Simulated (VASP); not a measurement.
# Te4W (I-43m) in VASP: relaxation of cell and atoms with PBE

Aim: the relaxation of cell and atoms of Te4W with PBE.

Program: VASP 6.6.1. These are calculated values, not measurements. Logs are shortened: lines on timing, memory, paths and dates and some standing lists are left out, and cuts for length are marked.

### Step 1. The cell of the first run

The structure is cubic, space group I-43m (No. 217). Conventional cell: a = 7.165 Å, b = 7.165 Å, c = 7.165 Å, α = 90.00°, β = 90.00°, γ = 90.00°. Within 3.2 Å of Te (site symmetry 3m) lie 1 W at 2.40 Å. W (site symmetry -43m) has 4 Te at 2.40 Å within 3.2 Å.

The cell was generated, and may not be a known phase.

### Step 2. Relaxation of cell and atoms, PBE

Contents of INCAR:

```
PREC = Accurate
ENCUT = 500
EDIFF = 1E-7
ISMEAR = 0
SIGMA = 0.2
LREAL = False
LASPH = True
NELM = 120
ALGO = Normal
ISIF = 3
LWAVE = False
LCHARG = False
GGA = PE
IBRION = 2
NSW = 36
EDIFFG = -0.08
GGA_COMPAT = False
NELMIN = 4
```

Contents of KPOINTS:

```
Automatic mesh
0
Gamma
  3 3 3
```

Contents of POSCAR:

```
Te4W
1.0
   -3.5823158900      3.5823158900      3.5823158900
    3.5823158900     -3.5823158900      3.5823158900
    3.5823158900      3.5823158900     -3.5823158900
Te W
4 1
Direct
    0.6130357800      0.6130357800      0.6130357800
    0.0000000000      0.0000000000      0.3869642200
    0.0000000000      0.3869642200      0.0000000000
    0.3869642200      0.0000000000      0.0000000000
    0.0000000000      0.0000000000      0.0000000000
```

Potentials or basis: VASP PAW PBE potentials, release 64 (Te, W_sv).

Started as:

```console
> cat potpaw_PBE.64/Te/POTCAR potpaw_PBE.64/W_sv/POTCAR > POTCAR
> mpirun -np 1 vasp_std > vasp.out
```

OUTCAR:

```text
PREC = Accurate
   ENCUT = 500
   EDIFF = 1E-7
   ISMEAR = 0
   LREAL = False
   LASPH = True
   NELM = 120
   ISIF = 3
   GGA = PE
   IBRION = 2
   NSW = 36
   EDIFFG = -0.08
   NELMIN = 4

 ion  position               nearest neighbor table
   1  0.613  0.613  0.613-   5 2.40
   2  0.000  0.000  0.387-   5 2.40
   3  0.000  0.387  0.000-   5 2.40
   4  0.387  0.000  0.000-   5 2.40
   5  0.000  0.000  0.000-   1 2.40   2 2.40   3 2.40   4 2.40

  LATTYP: Found a body centered cubic cell.
 ALAT       =     7.1646317800

  Lattice vectors:

 A1 = (  -3.5823158900,   3.5823158900,   3.5823158900)
 A2 = (   3.5823158900,  -3.5823158900,   3.5823158900)
 A3 = (   3.5823158900,   3.5823158900,  -3.5823158900)

Analysis of symmetry for initial positions (statically):
=====================================================================
 Subroutine PRICEL returns:
 Original cell was already a primitive cell.

 Routine SETGRP: Setting up the symmetry group for a
 body centered cubic supercell.

 Subroutine GETGRP returns: Found 24 space group operations
 (whereof 24 operations were pure point group operations)
 out of a pool of 48 trial point group operations.

The static configuration has the point symmetry T_d .

Analysis of symmetry for dynamics (positions and initial velocities):
=====================================================================
 Subroutine PRICEL returns:
 Original cell was already a primitive cell.

 Routine SETGRP: Setting up the symmetry group for a
 body centered cubic supercell.

 Subroutine GETGRP returns: Found 24 space group operations
 (whereof 24 operations were pure point group operations)
 out of a pool of 48 trial point group operations.

The dynamic configuration has the point symmetry T_d .

 Subroutine INISYM returns: Found 24 space group operations
 (whereof 24 operations are pure point group operations),
 and found     1 'primitive' translations

----------------------------------------------------------------------------------------

                                     Primitive cell

  volume of cell :     183.8873

  direct lattice vectors                    reciprocal lattice vectors
    -3.582315890  3.582315890  3.582315890     0.000000000  0.139574514  0.139574514
     3.582315890 -3.582315890  3.582315890     0.139574514  0.000000000  0.139574514
     3.582315890  3.582315890 -3.582315890     0.139574514  0.139574514  0.000000000

  length of vectors
     6.204753130  6.204753130  6.204753130     0.197388171  0.197388171  0.197388171

  position of ions in fractional coordinates (direct lattice)
     0.613035780  0.613035780  0.613035780
     0.000000000  0.000000000  0.386964220
     0.000000000  0.386964220  0.000000000
     0.386964220  0.000000000  0.000000000
     0.000000000  0.000000000  0.000000000

  ion indices of the primitive-cell ions
   primitive index   ion index
                 1           1
                 2           2
                 3           3
                 4           4
                 5           5

----------------------------------------------------------------------------------------

 KPOINTS: Automatic mesh

Automatic generation of k-mesh.
 Grid dimensions read from file:
 generate k-points for:    3    3    3

 Generating k-lattice:

  Cartesian coordinates                     Fractional coordinates (reciprocal lattice)
     0.000000000  0.046524838  0.046524838     0.333333333  0.000000000  0.000000000
     0.046524838  0.000000000  0.046524838     0.000000000  0.333333333  0.000000000
     0.046524838  0.046524838  0.000000000     0.000000000  0.000000000  0.333333333

  Length of vectors
     0.065796057  0.065796057  0.065796057

  Shift w.r.t. Gamma in fractional coordinates (k-lattice)
     0.000000000  0.000000000  0.000000000

 Subroutine IBZKPT returns following result:
 ===========================================

 Found      4 irreducible k-points:

 Following reciprocal coordinates:
            Coordinates               Weight
  0.000000  0.000000  0.000000      1.000000
  0.333333  0.000000  0.000000     12.000000
  0.333333  0.333333  0.000000      8.000000
 -0.333333  0.333333  0.333333      6.000000
   k-points           NKPTS =      4   k-points in BZ     NKDIM =      4   number of bands    NBANDS=     23
   number of dos      NEDOS =    301   number of ions     NIONS =      5
   total plane-waves  NPLWV = 110592
   dimension x,y,z NGX =    48 NGY =   48 NGZ =   48
   dimension x,y,z NGXF=    96 NGYF=   96 NGZF=   96
   ions per type =               4   1
   NGX,Y,Z   is equivalent  to a cutoff of  12.86, 12.86, 12.86 a.u.
   NGXF,Y,Z  is equivalent  to a cutoff of  25.72, 25.72, 25.72 a.u.
 SYSTEM =  unknown system
   PREC   = accura    normal or accurate (medium, high low for compatibility)
   ISTART =      0    job   : 0-new  1-cont  2-samecut
   ICHARG =      2    charge: 1-file 2-atom 10-const
   ISPIN  =      1    spin polarized calculation?
   LNONCOLLINEAR =      F non collinear calculations
   LSORBIT =      F    spin-orbit coupling
   LASPH  =      T    aspherical Exc in radial PAW
   ENCUT  =  500.0 eV  36.75 Ry    6.06 a.u.  11.31 11.31 11.31*2*pi/ulx,y,z
   NELM   =    120;   NELMIN=  4; NELMDL= -5     # of ELM steps
   EDIFF  = 0.1E-06   stopping-criterion for ELM
   LREAL  =      F    real-space projection
   EDIFFG = -.8E-01   stopping-criterion for IOM
   NSW    =     36    number of steps for IOM
   IBRION =      2    ionic relax: 0-MD 1-quasi-New 2-CG
   NFREE  =      1    steps in history (QN), initial steepest desc. (CG)
   ISIF   =      3    stress and relaxation
   ISYM   =      2    0-nonsym 1-usesym 2-fastsym
   POTIM  = 0.5000    time-step for ionic-motion
   TEBEG  =    0.0;   TEEND  =   0.0 temperature during run
   PSTRESS=    0.0 pullay stress
   NELECT =      38.0000    total number of electrons
   NUPDOWN=      -1.0000    fix difference up-down
   EMIN   =  10.00;   EMAX   =-10.00  energy-range for DOS
   EFERMI =   0.00;   METHOD = LEGACY
   ISMEAR =     0;   SIGMA  =   0.20  broadening in eV -4-tet -1-fermi 0-gaus
   EFERMI_NEDOS =   21; number of points for ismear=-14 and -15
   IALGO  =     38    algorithm
   IMIX   =      4    mixing-type and parameters
     AMIX     =   0.40;   BMIX     =  1.00
     AMIX_MAG =   1.60;   BMIX_MAG =  1.00
  volume/ion in A,a.u.               =      36.78       248.19
  Fermi-wavevector in a.u.,A,eV,Ry     =   0.967874  1.829017 12.745667  0.936780
  Thomas-Fermi vector in A             =   2.097796
   LORBIT       =      0    0 simple, 1 ext, 2 COOP (PROOUT), +10 PAW based schemes
   GGA     = PE    functional components
   LHFCALC =     F    Hartree Fock is set to
   AEXX    =    0.0000 exact exchange contribution
   IVDW    =     0    specifies the selected vdW correction
   LEPSILON=     F    determine dielectric tensor
   LRPA    =     F    only Hartree local field effects (RPA)
 conjugate gradient relaxation of ions
 non-spin polarized calculation
 Gauss-broadening in eV      SIGMA  =   0.20
  energy-cutoff  :      500.00
  volume of cell :      183.89
 maximum number of plane-waves:      4729
 NGX is ok and might be reduce to    48

--------------------------------------- Ionic step        1  -------------------------------------------

 number of electron      38.0000002 magnetization

 Free energy of the ion-electron system (eV)
  ---------------------------------------------------
  ext. energy  EPLUGINS =         0.00000000
  ---------------------------------------------------
  free energy    TOTEN  =       -22.36679896 eV

  energy without entropy =      -22.28265215  energy(sigma->0) =      -22.32472555

------------------------ aborting loop because EDIFF is reached ----------------------------------------

  FORCE on cell =-STRESS in cart. coord.  units (eV):
  Direction    XX          YY          ZZ          XY          YZ          ZX
  --------------------------------------------------------------------------------------
  -------------------------------------------------------------------------------------
  Total       11.1171352     11.1171352     11.1171352      0.0000000      0.0000000     -0.0000000
  in kB       96.8616451     96.8616451     96.8616451      0.0000000      0.0000000     -0.0000000
  external PRESSURE =      96.8616451 kB  Pullay stress =       0.0000000 kB

 VOLUME and BASIS-vectors are now :
 -----------------------------------------------------------------------------
  energy-cutoff  :      500.00
  volume of cell :      183.89
      direct lattice vectors                 reciprocal lattice vectors
    -3.582315890  3.582315890  3.582315890     0.000000000  0.139574514  0.139574514
     3.582315890 -3.582315890  3.582315890     0.139574514  0.000000000  0.139574514
     3.582315890  3.582315890 -3.582315890     0.139574514  0.139574514  0.000000000

 POSITION                                       TOTAL-FORCE (eV/Angst)
 -----------------------------------------------------------------------------------
      2.19609      2.19609      2.19609        -1.635662     -1.635662     -1.635662
      1.38623      1.38623     -1.38623         1.635662      1.635662     -1.635662
      1.38623     -1.38623      1.38623         1.635662     -1.635662      1.635662
     -1.38623      1.38623      1.38623        -1.635662      1.635662      1.635662
      0.00000      0.00000      0.00000         0.000000     -0.000000      0.000000
 -----------------------------------------------------------------------------------
    total drift:                                0.000003      0.000003      0.000004

  FREE ENERGIE OF THE ION-ELECTRON SYSTEM (eV)
  ---------------------------------------------------
  free  energy   TOTEN  =       -22.3667989568 eV
[... 104 lines left out ...]
 POSITION                                       TOTAL-FORCE (eV/Angst)
 -----------------------------------------------------------------------------------
      2.24615      2.24615      2.24615         0.052243      0.052243      0.052243
      1.47386      1.47386     -1.47386        -0.052243     -0.052243      0.052243
      1.47386     -1.47386      1.47386        -0.052243      0.052243     -0.052243
     -1.47386      1.47386      1.47386         0.052243     -0.052243     -0.052243
      0.00000      0.00000      0.00000        -0.000000      0.000000      0.000000
 -----------------------------------------------------------------------------------
    total drift:                               -0.000001     -0.000001     -0.000002

  FREE ENERGIE OF THE ION-ELECTRON SYSTEM (eV)
  ---------------------------------------------------
  free  energy   TOTEN  =       -23.2404704378 eV

  energy  without entropy=      -23.1521265046  energy(sigma->0) =      -23.19629847

--------------------------------------- Ionic step        5  -------------------------------------------

 number of electron      38.0000004 magnetization

 Free energy of the ion-electron system (eV)
  ---------------------------------------------------
  ext. energy  EPLUGINS =         0.00000000
  ---------------------------------------------------
  free energy    TOTEN  =       -23.24077071 eV

  energy without entropy =      -23.15265361  energy(sigma->0) =      -23.19671216

 E-fermi :   2.8550     XC(G=0):  -8.0771

 val. band max:        2.7687721371   @ k =   0.3333   0.0000   0.0000
 cond. band min:       2.9393733196   @ k =  -0.3333   0.3333   0.3333
 fundamental gap:      0.1706011825
 Fermi energy:         2.8549971764

 k-point     1 :       0.0000    0.0000    0.0000
  band No.  band energies     occupation
      1     -71.0746      2.00000
      2     -35.3091      2.00000
      3     -35.3091      2.00000
      4     -35.3091      2.00000
      5      -8.4327      2.00000
      6      -7.0424      2.00000
[... 15 lines left out ...]
     22       5.1941      0.00000
     23       5.1941      0.00000

 k-point     2 :       0.3333    0.0000    0.0000
  band No.  band energies     occupation
      1     -71.0746      2.00000
      2     -35.3091      2.00000
      3     -35.3091      2.00000
      4     -35.3090      2.00000
      5      -8.1194      2.00000
      6      -7.3162      2.00000
[... 80 lines left out ...]
 VOLUME and BASIS-vectors are now :
 -----------------------------------------------------------------------------
  energy-cutoff  :      500.00
  volume of cell :      205.45
      direct lattice vectors                 reciprocal lattice vectors
    -3.717195968  3.717195968  3.717195968     0.000000000  0.134509992  0.134509992
     3.717195968 -3.717195968  3.717195968     0.134509992  0.000000000  0.134509992
     3.717195968  3.717195968 -3.717195968     0.134509992  0.134509992  0.000000000

 POSITION                                       TOTAL-FORCE (eV/Angst)
 -----------------------------------------------------------------------------------
      2.24502      2.24502      2.24502         0.028149      0.028149      0.028149
      1.47217      1.47217     -1.47217        -0.028149     -0.028149      0.028149
      1.47217     -1.47217      1.47217        -0.028149      0.028149     -0.028149
     -1.47217      1.47217      1.47217         0.028149     -0.028149     -0.028149
      0.00000      0.00000      0.00000         0.000000     -0.000000     -0.000000
 -----------------------------------------------------------------------------------
    total drift:                               -0.000001     -0.000001     -0.000002

  FREE ENERGIE OF THE ION-ELECTRON SYSTEM (eV)
  ---------------------------------------------------
  free  energy   TOTEN  =       -23.2407707070 eV

  energy  without entropy=      -23.1526536078  energy(sigma->0) =      -23.19671216

 reached required accuracy - stopping structural energy minimisation
```

Run time: 4.6 min. Hardware: 1 thread of Intel Xeon (Emerald Rapids), shared host; peak memory 0.33 GiB.

What came out:

```yaml
Free_energy: -23.2408 eV
Relaxed_volume: 41.09 Å³/atom
Relaxed_cell: a = 6.438 Å, b = 6.438 Å, c = 6.438 Å, α = 109.47°, β = 109.47°, γ = 109.47°
Space_group_after_relaxing_to_0.1_Å: I-43m (No. 217)
Energy_gained_by_relaxing: 174.8 meV/atom
Ionic_steps: 5
Pressure_after_relaxing: 0.1 GPa
Largest_force_after_relaxing: 0.049 eV/Å
Band_gap_on_the_k_mesh: zero (bands 19 and 20 overlap by 1.53 eV)
```

Forces in eV/Å, atoms in the order of the input:
```
Te   0.028  0.028  0.028
Te  -0.028 -0.028  0.028
Te  -0.028  0.028 -0.028
Te   0.028 -0.028 -0.028
W    0.000  0.000  0.000
```

Step by step:
```csv
step,energy change (eV),largest force (eV/Å),pressure (GPa),volume (Å³)
1,0.0000,2.8330,9.69,183.89
2,0.7708,2.2808,-6.90,249.63
3,-0.8694,0.2133,-0.47,207.32
4,-0.8737,0.0905,-0.07,205.92
5,-0.8740,0.0488,0.07,205.45
```

Final structure:
```cif
data_structure
_symmetry_space_group_name_H-M 'P 1'
_symmetry_Int_Tables_number 1
_cell_length_a 6.4384
_cell_length_b 6.4384
_cell_length_c 6.4384
_cell_angle_alpha 109.471
_cell_angle_beta 109.471
_cell_angle_gamma 109.471
_cell_volume 205.45
loop_
_atom_site_label
_atom_site_type_symbol
_atom_site_fract_x
_atom_site_fract_y
_atom_site_fract_z
_atom_site_occupancy
Te1 Te 0.60396 0.60396 0.60396 1
Te2 Te 0.00000 0.00000 0.39604 1
Te3 Te 0.00000 0.39604 0.00000 1
Te4 Te 0.39604 0.00000 0.00000 1
W1 W 0.00000 0.00000 0.00000 1
```

Caveat: the k points lie up to 0.40 Å⁻¹ apart in the final cell, too coarse for converged energies and pressures of a metal; spin-orbit coupling is left out, which moves the levels of the heavy elements; the relaxation stopped at a loose force limit of 0.08 eV/Å, so its end isn't a converged minimum.

The gap in the log of VASP goes by the Fermi energy; the results here count the filled bands.